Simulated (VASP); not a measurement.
A run of VASP 6.6.1:

Contents of INCAR:

```
SYSTEM = Mg2NCl
ALGO = Normal
EDIFF = 1E-6
ENCUT = 520
GGA = PE
ISIF = 2
ISMEAR = -1
LASPH = .TRUE.
LCHARG = .TRUE.
LELF = .TRUE.
LREAL = Auto
LVHAR = .TRUE.
LWAVE = .FALSE.
NBANDS = 46
NELM = 80
PREC = Accurate
SIGMA = 0.1551
```

The input KPOINTS:

```
Automatic mesh
0
Gamma
  2 2 2
  0.5 0.5 0.5
```

File POSCAR:

```
Mg2NCl
1.0
    3.3516140000     -5.8051650000      0.0000000000
   -3.3516140000     -5.8051650000      0.0000000000
    0.0000000000     -3.8701100000     -6.0577060000
Mg N Cl
8 4 4
Direct
    0.7591639248      0.6746097368      0.3372225394
    0.2440049065      0.6617728834      0.3553533301
    0.7167534177      0.1783146237      0.3477752139
    0.2753654144      0.1813125193      0.3569999931
    0.2463362358      0.2778983429      0.6800552883
    0.8764288039      0.2177694237      0.6663032178
    0.3150869097      0.7555979590      0.6722828741
    0.8069639707      0.7855062491      0.6457588070
    0.0017142682     -0.0156585558      0.4652043199
    0.4918962672     -0.0426432114      0.5381826058
    0.0148404947      0.4791102465      0.4890050788
    0.5071499455      0.5098364124      0.4999897651
    0.4648580551      0.4396561673      0.0283774089
   -0.0313009364      0.4699354828      0.0515574708
    0.4859226834     -0.0090818130     -0.0510871607
   -0.0079003363     -0.0391026167      0.0532909653
```

Potentials or basis: VASP PAW PBE potentials, release 64 (Mg, N, Cl).

Run with:

```sh
$ cat potpaw_PBE.64/Mg/POTCAR potpaw_PBE.64/N/POTCAR potpaw_PBE.64/Cl/POTCAR > POTCAR
$ mpirun -np 1 vasp_std > vasp.out
```

Hardware: 1 thread of AMD EPYC 7R13 (shared host).

How long does it take, and how much memory?

Wall time 7.7 min on 1 thread of AMD EPYC 7R13 (shared host), peak memory 0.36 GiB. Counts: scf iterations 16, k points 12.
